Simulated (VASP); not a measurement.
**TlCl: single point with PBEsol**

The system is TlCl.

```
Tl Cl
1.0
     3.80827    0.00000    0.00000
     0.00000    3.80827    0.00000
     0.00000    0.00000    3.80827
Tl Cl
1 1
Direct
  0.00000 0.00000 0.00000
  0.50000 0.50000 0.50000
```

This cell differs from its parent crystal: volume scaled by 0.98.

```yaml
Program: VASP 6.6.1
Task: single point
Functional: PBEsol
Potentials_or_basis: VASP PAW PBE potentials, release 64 (Tl_d, Cl)
Cutoff: 500 eV
k_mesh: 7 × 7 × 7
Occupations: fermi-dirac, width 0.05 eV
Spin: no spin polarisation
```

```json
{
 "Pressure": "-0.9 GPa",
 "Band gap on the k mesh": "2.39 eV, direct"
}
```

Levels at points of the mesh, in eV from the valence-band top:
```
           k point  band 7  band 8  band 9  band 10  band 11  band 12  band 13  band 14
(0.00, 0.00, 0.00)   -4.48   -1.44   -1.44    -1.44     7.81     7.81     8.02     8.02
```

Run time: 11 s on 1 thread of AMD EPYC 7R13, with other jobs on the host, peak memory 0.16 GiB.

Caveat: the PAW data sets were made with another functional, which shifts forces and pressure a little; spin-orbit coupling is left out, which moves the levels of the heavy elements. A k mesh can miss the band edges.
